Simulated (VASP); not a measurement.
Cu, 5 atoms in the cell. The cell holds a slab with vacuum, 5 atoms: a = 2.487 Å, b = 2.487 Å, c = 24.124 Å, α = 90.00°, β = 90.00°, γ = 120.00°. 

| Item | Value |
| --- | --- |
| Program | VASP 6.6.1 |
| Task | single point |
| Functional | LDA |
| Potentials or basis | VASP PAW LDA potentials, release 64 (Cu) |
| Cutoff | 520 eV |
| k mesh | 19 × 19 × 1 |
| Occupations | fermi-dirac, width 0.05 eV |
| Spin | no spin polarisation |
| Dipole correction | yes |
| k mesh for the DOS | 29 × 29 × 1 |
| Occupations for the DOS | tetrahedron |
| Further INCAR settings | ALGO = Normal; EDIFF = 1e-06; NBANDS = 36 |

Potentials or basis: VASP PAW LDA potentials, release 64 (Cu).

Command:

```console
$ cat potpaw_LDA.64/Cu/POTCAR > POTCAR
$ cp INCAR.step1 INCAR
$ cp KPOINTS.step1 KPOINTS
$ mpirun -np 1 vasp_std > vasp.out
$ cp INCAR.step2 INCAR
$ cp KPOINTS.step2 KPOINTS
$ mpirun -np 1 vasp_std > vasp.out
```

Hardware: 1 thread of Intel Xeon 8259CL, on a shared host.

Q: Estimate the wall time of this run.

A: It took 12 min on 1 thread of Intel Xeon 8259CL, on a shared host, peak memory 0.37 GiB. Counts: k points 85.
